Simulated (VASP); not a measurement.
# Ru (P6_3/mmc) in VASP: single point with PBE

Aim: the single point of Ru with PBE.

Program: VASP 6.6.1. These are calculated values, not measurements. Logs are shortened: lines on timing, memory, paths and dates and some standing lists are left out, and cuts for length are marked.

## Step 1: The cell of the first run

Symmetry: P6_3/mmc, No. 194, hexagonal system. The conventional cell has a = 2.708 Å, b = 2.708 Å, c = 4.268 Å, α = 90.00°, β = 90.00°, γ = 120.00°. Within 3.5 Å of Ru (site symmetry -6m2) lie 12 Ru at 2.65 to 2.71 Å.

## Step 2: Single point, PBE, non-collinear spin, zero start, spin-orbit coupling

File INCAR:

```
  PREC = Accurate
  ENCUT = 500
  EDIFF = 1E-6
  ISMEAR = -1
  SIGMA = 0.1
  LREAL = F
  LASPH = T
  NELM = 200
  ALGO = Normal
  ISIF = 2
  LWAVE = F
  LCHARG = T
  MAGMOM = 0 0 0 0 0 0
  LORBIT = 11
  LSORBIT = T
  GGA_COMPAT = F
  LORBMOM = T
  LMAXMIX = 4
  GGA = PE
  LVHAR = T
  NBANDS = 40
```

File KPOINTS:

```
regular mesh
0
Gamma
  9 9 5
```

File POSCAR:

```
Ru
1.0
    2.7078260000      0.0000000000      0.0000000000
   -1.3539130000      2.3450460000      0.0000000000
    0.0000000000      0.0000000000      4.2681020000
Ru
2
Direct
    0.3333330000      0.6666670000      0.2500000000
    0.6666670000      0.3333330000      0.7500000000
```

Potentials or basis: VASP PAW PBE potentials, release 64 (Ru_pv).

Run with:

```
$ cat potpaw_PBE.64/Ru_pv/POTCAR > POTCAR
$ mpirun -np 1 vasp_ncl > vasp.out
```

OUTCAR:

```text
PREC = Accurate
   ENCUT = 500
   EDIFF = 1E-6
   ISMEAR = -1
   LREAL = F
   LASPH = T
   NELM = 200
   ISIF = 2
   LORBIT = 11
   LSORBIT = T
   GGA = PE

 ion  position               nearest neighbor table
   1  0.333  0.667  0.250-   2 2.65   2 2.65   2 2.65   2 2.65   2 2.65   2 2.65
   2  0.667  0.333  0.750-   1 2.65   1 2.65   1 2.65   1 2.65   1 2.65   1 2.65

  LATTYP: Found a hexagonal cell.
 ALAT       =     2.7078260000
 C/A-ratio  =     1.5762098451

  Lattice vectors:

 A1 = (   2.7078260000,   0.0000000000,   0.0000000000)
 A2 = (  -1.3539130000,   2.3450460000,   0.0000000000)
 A3 = (   0.0000000000,   0.0000000000,   4.2681020000)

Analysis of symmetry for initial positions (statically):
=====================================================================
 Subroutine PRICEL returns:
 Original cell was already a primitive cell.

 Routine SETGRP: Setting up the symmetry group for a
 hexagonal supercell.

 Subroutine GETGRP returns: Found 24 space group operations
 (whereof 12 operations were pure point group operations)
 out of a pool of 24 trial point group operations.

The static configuration has the point symmetry D_3d.
 The point group associated with its full space group is D_6h.

Analysis of symmetry for dynamics (positions and initial velocities):
=====================================================================
 Subroutine PRICEL returns:
 Original cell was already a primitive cell.

 Routine SETGRP: Setting up the symmetry group for a
 hexagonal supercell.

 Subroutine GETGRP returns: Found 24 space group operations
 (whereof 12 operations were pure point group operations)
 out of a pool of 24 trial point group operations.

The dynamic configuration has the point symmetry D_3d.
 The point group associated with its full space group is D_6h.

Analysis of structural, dynamic, and magnetic symmetry:
=====================================================================
 Subroutine PRICEL returns:
 Original cell was already a primitive cell.

 Routine SETGRP: Setting up the symmetry group for a
 hexagonal supercell.

 Subroutine GETGRP returns: Found 24 space group operations
 (whereof 12 operations were pure point group operations)
 out of a pool of 24 trial point group operations.

The overall configuration has the point symmetry D_3d.
 The point group associated with its full space group is D_6h.

 Subroutine INISYM returns: Found 24 space group operations
 (whereof 12 operations are pure point group operations),
 and found     1 'primitive' translations

----------------------------------------------------------------------------------------

                                     Primitive cell

  volume of cell :      27.1023

  direct lattice vectors                    reciprocal lattice vectors
     2.707826000  0.000000000  0.000000000     0.369299948  0.213215434  0.000000000
    -1.353913000  2.345046000  0.000000000     0.000000000  0.426430867  0.000000000
     0.000000000  0.000000000  4.268102000     0.000000000  0.000000000  0.234296181

  length of vectors
     2.707826000  2.707825909  4.268102000     0.426430853  0.426430867  0.234296181

  position of ions in fractional coordinates (direct lattice)
     0.333333000  0.666667000  0.250000000
     0.666667000  0.333333000  0.750000000

  ion indices of the primitive-cell ions
   primitive index   ion index
                 1           1
                 2           2

----------------------------------------------------------------------------------------

 KPOINTS: regular mesh

Automatic generation of k-mesh.
 Grid dimensions read from file:
 generate k-points for:    9    9    5

 Generating k-lattice:

  Cartesian coordinates                     Fractional coordinates (reciprocal lattice)
[... 100 lines left out ...]

 number of electron      28.0000006 magnetization       0.0000000     -0.0000000      0.0000000

 number of electron      28.0000006 magnetization      -0.0000000     -0.0000000     -0.0000000

 Free energy of the ion-electron system (eV)
  ---------------------------------------------------
  ext. energy  EPLUGINS =         0.00000000
  ---------------------------------------------------
  free energy    TOTEN  =       -18.77606932 eV

  energy without entropy =      -18.72743691  energy(sigma->0) =      -18.75175312

 E-fermi :  12.9543     XC(G=0): -14.1320

 val. band max:       12.9501594465   @ k =   0.0000   0.0000   0.4000
 cond. band min:      12.9651450437   @ k =   0.1111   0.1111   0.4000
 fundamental gap:      0.0149855973
 Fermi energy:        12.9543482000

 k-point     1 :       0.0000    0.0000    0.0000
  band No.  band energies     occupation
      1     -32.4240      1.00000
      2     -32.4240      1.00000
      3     -31.9342      1.00000
      4     -31.9342      1.00000
      5     -29.3705      1.00000
      6     -29.3705      1.00000
[... 1021 lines left out ...]
     39      23.2813      0.00000
     40      23.2814      0.00000

 [... further k-points ...]

------------------------ aborting loop because EDIFF is reached ----------------------------------------

  FORCE on cell =-STRESS in cart. coord.  units (eV):
  Direction    XX          YY          ZZ          XY          YZ          ZX
  --------------------------------------------------------------------------------------
  -------------------------------------------------------------------------------------
  Total        0.8262130      0.8262129      1.0113760      0.0000000      0.0000000      0.0000000
  in kB       48.8422512     48.8422468     59.7883134      0.0000000      0.0000000      0.0000000
  external PRESSURE =      52.4909371 kB  Pullay stress =       0.0000000 kB

 VOLUME and BASIS-vectors are now :
 -----------------------------------------------------------------------------
  energy-cutoff  :      500.00
  volume of cell :       27.10
      direct lattice vectors                 reciprocal lattice vectors
     2.707826000  0.000000000  0.000000000     0.369299948  0.213215434  0.000000000
    -1.353913000  2.345046000  0.000000000     0.000000000  0.426430867  0.000000000
     0.000000000  0.000000000  4.268102000     0.000000000  0.000000000  0.234296181

 POSITION                                       TOTAL-FORCE (eV/Angst)
 -----------------------------------------------------------------------------------
     -0.00000      1.56336      1.06703        -0.000000     -0.000000      0.000000
      1.35391      0.78168      3.20108         0.000000      0.000000     -0.000000
 -----------------------------------------------------------------------------------
    total drift:                               -0.000007     -0.000012     -0.000000

  FREE ENERGIE OF THE ION-ELECTRON SYSTEM (eV)
  ---------------------------------------------------
  free  energy   TOTEN  =       -18.7760693192 eV

  energy  without entropy=      -18.7274369129  energy(sigma->0) =      -18.75175312

 orbital moment (x)

 # of ion     p       d       tot
 ----------------------------------------
  1        -0.000  -0.000  -0.000
  2        -0.000  -0.000  -0.000
 ----------------------------------------
           -0.000  -0.000  -0.000

 orbital moment (y)

 # of ion     p       d       tot
 ----------------------------------------
  1        -0.000  -0.000  -0.000
  2        -0.000  -0.000  -0.000
 ----------------------------------------
           -0.000  -0.000  -0.000

 orbital moment (z)

 # of ion     p       d       tot
 ----------------------------------------
  1         0.000   0.000   0.000
  2         0.000   0.000   0.000
 ----------------------------------------
            0.000   0.000   0.000

 Spin-Orbit-Coupling matrix elements

 Ion:    1  E_soc:     -0.2633647
 l=   1
     0.0000000    -0.0362817    -0.0362832
    -0.0362817     0.0000000    -0.0362817
    -0.0362832    -0.0362817     0.0000000
 l=   2
     0.0000000    -0.0015789     0.0000000    -0.0015789    -0.0061021
    -0.0015789     0.0000000    -0.0043923    -0.0016336    -0.0015789
     0.0000000    -0.0043923     0.0000000    -0.0043923     0.0000000
    -0.0015789    -0.0016336    -0.0043923     0.0000000    -0.0015789
    -0.0061021    -0.0015789     0.0000000    -0.0015789     0.0000000
 l=   3
     0.0000000     0.0000000     0.0000000     0.0000000     0.0000000     0.0000000     0.0000000
     0.0000000     0.0000000     0.0000000     0.0000000     0.0000000     0.0000000     0.0000000
     0.0000000     0.0000000     0.0000000     0.0000000     0.0000000     0.0000000     0.0000000
     0.0000000     0.0000000     0.0000000     0.0000000     0.0000000     0.0000000     0.0000000
     0.0000000     0.0000000     0.0000000     0.0000000     0.0000000     0.0000000     0.0000000
     0.0000000     0.0000000     0.0000000     0.0000000     0.0000000     0.0000000     0.0000000
     0.0000000     0.0000000     0.0000000     0.0000000     0.0000000     0.0000000     0.0000000

 Ion:    2  E_soc:     -0.2633647
 l=   1
     0.0000000    -0.0362817    -0.0362832
    -0.0362817     0.0000000    -0.0362817
    -0.0362832    -0.0362817     0.0000000
 l=   2
     0.0000000    -0.0015789     0.0000000    -0.0015789    -0.0061021
    -0.0015789     0.0000000    -0.0043923    -0.0016336    -0.0015789
     0.0000000    -0.0043923     0.0000000    -0.0043923     0.0000000
    -0.0015789    -0.0016336    -0.0043923     0.0000000    -0.0015789
    -0.0061021    -0.0015789     0.0000000    -0.0015789     0.0000000
 l=   3
     0.0000000     0.0000000     0.0000000     0.0000000     0.0000000     0.0000000     0.0000000
     0.0000000     0.0000000     0.0000000     0.0000000     0.0000000     0.0000000     0.0000000
     0.0000000     0.0000000     0.0000000     0.0000000     0.0000000     0.0000000     0.0000000
     0.0000000     0.0000000     0.0000000     0.0000000     0.0000000     0.0000000     0.0000000
     0.0000000     0.0000000     0.0000000     0.0000000     0.0000000     0.0000000     0.0000000
     0.0000000     0.0000000     0.0000000     0.0000000     0.0000000     0.0000000     0.0000000
     0.0000000     0.0000000     0.0000000     0.0000000     0.0000000     0.0000000     0.0000000

 total charge

# of ion       s       p       d       tot
------------------------------------------
    1        0.407   6.318   5.952  12.677
    2        0.407   6.318   5.952  12.677
--------------------------------------------------
tot          0.813  12.636  11.905  25.354

 magnetization (x)

# of ion       s       p       d       tot
------------------------------------------
    1        0.000  -0.000   0.000   0.000
    2        0.000   0.000   0.000   0.000
--------------------------------------------------
tot          0.000  -0.000   0.000   0.000

 magnetization (y)

# of ion       s       p       d       tot
------------------------------------------
    1        0.000   0.000   0.000   0.000
    2        0.000   0.000   0.000   0.000
--------------------------------------------------
tot          0.000   0.000   0.000   0.000

 magnetization (z)

# of ion       s       p       d       tot
------------------------------------------
    1        0.000   0.000   0.000   0.000
    2        0.000   0.000   0.000   0.000
--------------------------------------------------
tot          0.000   0.000   0.000   0.000
```

Run time: 85 s. Hardware: 1 thread of Intel Xeon 8481C, shared host; peak memory 0.21 GiB.

Results:

```yaml
Free_energy: -18.7761 eV
Pressure: 5.2 GPa
Net_moment: 0.00 μB per cell
Valence_electrons_inside_the_program's_atomic_spheres: Ru 12.68
```

Moments on the atoms (μB; x, y, z):
```
Ru  0.00 0.00 0.00
Ru  0.00 0.00 0.00
```

Caveat: the cell stands under pressure.
